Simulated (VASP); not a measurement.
A run of VASP 6.6.1 is set up as follows.

Contents of INCAR:

```
PREC = Accurate ; ENCUT = 520
EDIFF = 1E-6 ; ISMEAR = 0
SIGMA = 0.05 ; LREAL = Auto
LASPH = T ; NELM = 60
ALGO = Normal ; ISIF = 2
LWAVE = F ; LCHARG = T
LDIPOL = T ; IDIPOL = 3
DIPOL = 0.5 0.5 0.288 ; GGA = CA
LELF = T ; LVHAR = T
LVACPOTAV = T ; NBANDS = 108
LUSENCCL = F
```

KPOINTS

```
regular mesh
0
Gamma
  4 4 1
```

POSCAR

```
HC20
1.0
    7.2015518731      0.0000000000      0.0000000000
   -3.3194130427      7.7907812636      0.0000000000
    0.0000000000      0.0000000000     22.7916832250
C H
40 2
Direct
    0.2501129010      0.1667043003      0.1755026147
    0.2501129010      0.6667043003      0.1755026147
    0.7501129009      0.1667043003      0.1755026147
    0.7501129009      0.6667043003      0.1755026147
    0.2498870990      0.3332956997      0.1755026147
    0.2498870990      0.8332956997      0.1755026147
    0.7498870990      0.3332956997      0.1755026147
    0.7498870990      0.8332956997      0.1755026147
    0.2501129010      0.4167043003      0.2291325538
    0.2501129010      0.9167043003      0.2291325538
    0.7501129009      0.4167043003      0.2291325538
    0.7501129009      0.9167043003      0.2291325538
    0.2498870990      0.0832956997      0.2291325538
    0.2498870991      0.5832956997      0.2291325538
    0.7498870990      0.0832956997      0.2291325538
    0.7498870990      0.5832956997      0.2291325538
    0.2500458055      0.1676520614      0.2827258575
    0.2500458055      0.6676520614      0.2827258575
    0.7500458055      0.1676520614      0.2827258575
    0.7500458055      0.6676520614      0.2827258575
    0.2499541945      0.3323479386      0.2827258575
    0.2499541945      0.8323479386      0.2827258575
    0.7499541945      0.3323479386      0.2827258575
    0.7499541945      0.8323479386      0.2827258575
    0.2500622594      0.4183368654      0.3365410697
    0.2500622594      0.9183368654      0.3365410697
    0.7500622594      0.4183368654      0.3365410697
    0.7500622594      0.9183368654      0.3365410697
    0.2499377406      0.0816631346      0.3365410697
    0.2499377406      0.5816631346      0.3365410697
    0.7499377406      0.0816631346      0.3365410697
    0.7499377406      0.5816631346      0.3365410697
    0.2501903787      0.1771682769      0.3857408485
    0.2501903787      0.6771682769      0.3857408485
    0.7501903787      0.1771682769      0.3857408485
    0.7501903787      0.6771682769      0.3857408485
    0.2498096213      0.3228317231      0.3857408485
    0.2498096213      0.8228317231      0.3857408485
    0.7498096213      0.3228317231      0.3857408485
    0.7498096213      0.8228317231      0.3857408485
    0.9998096213      0.2685715476      0.4054848926
    0.9998096213      0.3770918985      0.4054848926
```

Potentials or basis: VASP PAW LDA potentials, release 64 (C, H).

Launch:

```console
$ cat potpaw_LDA.64/C/POTCAR potpaw_LDA.64/H/POTCAR > POTCAR
$ mpirun -np 1 vasp_std > vasp.out
```

What does it give for the band gap on the k mesh?

0.05 eV (least direct gap 0.11 eV).

Estimate the largest force.

7.035 eV/Å.

Forces on the atoms (eV/Å):
```
C   -2.670  6.316  1.095
C   -2.764  6.314  1.125
C   -2.766  6.385  1.038
C   -2.613  6.354  1.151
C    2.615 -6.302  1.110
C    2.774 -6.290  1.120
C    2.735 -6.393  1.027
C    2.649 -6.335  1.144
C   -0.137  0.387 -1.251
C   -0.151  0.357 -1.203
C   -0.135  0.352 -1.093
C   -0.204  0.362 -1.216
C    0.122 -0.327 -1.104
C    0.188 -0.395 -1.144
C    0.168 -0.334 -1.077
C    0.089 -0.410 -1.224
C    0.007 -0.203 -0.204
C   -0.032 -0.044 -0.087
C    0.066  0.190 -0.290
C    0.030 -0.048  0.068
C    0.037  0.305  0.102
C   -0.018 -0.014 -0.018
C    0.174 -0.101 -0.244
C    0.001  0.061  0.072
C    0.634  0.348 -1.093
C    0.045  0.030  0.019
C   -0.185 -0.020  0.049
C   -0.001 -0.096  0.041
C    0.170  0.381 -0.015
C    0.165 -0.258 -0.101
C   -0.236 -0.089  0.081
C   -0.074  0.018  0.028
C    0.748 -2.069  0.310
C    0.018 -0.458  0.275
C   -0.101 -2.797 -0.278
C    0.093 -0.274  0.121
C   -1.613  1.192  0.250
C   -0.186  0.333  0.100
C   -1.827  1.816 -0.304
C   -0.105  0.269  0.091
H    0.868  2.150  0.649
H    1.423 -0.663  0.881
```

The LDA single point behind this (42 atoms in its input) took 4.5 min on one NVIDIA H100 GPU, with one MPI rank of AMD EPYC 7R13 (Zen 3). The host and GPU were shared, so the time is rough.
